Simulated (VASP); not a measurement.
A run of VASP 6.6.1 is set up as follows.

File INCAR:

```
SYSTEM = Si6Te
ALGO = Normal
EDIFF = 1E-6
ENCUT = 500
GGA = PE
GGA_COMPAT = .False.
ISIF = 2
ISMEAR = 0
ISPIN = 2
LASPH = .True.
LCHARG = .False.
LORBIT = 11
LREAL = .False.
LWAVE = .False.
MAGMOM = 0 0 0 0 0 0 0.64
NBANDS = 28
NELM = 200
PREC = Accurate
SIGMA = 0.1
```

The input KPOINTS:

```
k-points
0
Gamma
  6 6 6
  0 0 0
```

The input POSCAR:

```
Si6Te
1.0
    5.9365604289      0.0000000000      0.0000000000
    0.0000000000      5.9365604289      0.0000000000
    0.0000000000      0.0000000000      5.9365604289
Si Te
6 1
Direct
    0.7914331901      0.5000000000      0.5000000000
    0.2085668099      0.5000000000      0.5000000000
    0.5000000000      0.5000000000      0.7914331901
    0.5000000000      0.5000000000      0.2085668099
    0.5000000000      0.2085668099      0.5000000000
    0.5000000000      0.7914331901      0.5000000000
    0.0000000000      0.0000000000      0.0000000000
```

Potentials or basis: VASP PAW PBE potentials, release 64 (Si, Te).

The run is started by

```console
$ cat potpaw_PBE.64/Si/POTCAR potpaw_PBE.64/Te/POTCAR > POTCAR
$ mpirun -np 1 vasp_std > vasp.out
```

Question: What does it give for the net moment?

Answer: 0.59 μB per cell.

Question: Estimate the site moments.

Answer: Si +0.00; Te +0.31 μB.

Question: Estimate the pressure.

Answer: 0.2 GPa.

Question: Estimate the largest force.

Answer: 0.068 eV/Å.

Forces on the atoms (eV/Å):
```
Si  -0.068  0.000  0.000
Si   0.068  0.000  0.000
Si   0.000  0.000 -0.068
Si   0.000  0.000  0.068
Si   0.000  0.068  0.000
Si   0.000 -0.068  0.000
Te   0.000  0.000  0.000
```

Caveat: a moment this small can come from the mesh or the smearing.

Run time: the PBE single point behind this (7 atoms in its input) took 5.6 min (wall time) on one MPI rank of virtual AMD Turin. The host was shared with other jobs.
